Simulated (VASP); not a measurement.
A run of VASP 6.6.1:

Contents of INCAR:

```
PREC     = Accurate       # precision mode
ENCUT    = 400            # plane-wave cutoff, eV
EDIFF    = 1E-6           # SCF threshold, eV
ISMEAR   = -1             # smearing method
SIGMA    = 0.05           # smearing width, eV
LREAL    = F              # projectors in reciprocal space
LASPH    = T              # aspherical terms in the spheres
NELM     = 120            # most SCF steps
ALGO     = Normal         # electronic algorithm
ISIF     = 2              # what is computed and relaxed
LWAVE    = F              # write WAVECAR
LCHARG   = T              # write CHGCAR
GGA      = PE             # functional
LELF     = T              # ELF
LVHAR    = T            
NBANDS   = 41             # bands
GGA_COMPAT= F            
NELMDL   = -8
```

File KPOINTS:

```
Automatic mesh
0
Gamma
  10 10 1
```

The input POSCAR:

```
Ti2Mo3
1.0
    2.8479936316      0.0000000000      0.0000000000
   -1.0646527624      2.6415113517      0.0000000000
    0.0000000000      0.0000000000     23.5014430068
Mo Ti
3 2
Direct
    0.0000000000      0.0000000000      0.3191293402
    0.0000000000      0.0000000000      0.5000000000
    0.0000000000      0.0000000000      0.6808706598
    0.5000000000      0.5000000000      0.4095646701
    0.5000000000      0.5000000000      0.5904353299
```

Potentials or basis: VASP PAW PBE potentials, release 64 (Mo_sv, Ti_sv).

Run with:

```console
$ cat potpaw_PBE.64/Mo_sv/POTCAR potpaw_PBE.64/Ti_sv/POTCAR > POTCAR
$ mpirun -np 1 vasp_std > vasp.out
```

Hardware: 1 thread of Intel(R) Xeon(R) 6975P-C (Granite Rapids), on a shared host.

Q: Estimate the wall time of this run.

A: Run time: 2.9 min on 1 thread of Intel(R) Xeon(R) 6975P-C (Granite Rapids), with other jobs on the host, peak memory 0.3 GiB. Counts: scf iterations 29, k points 31.
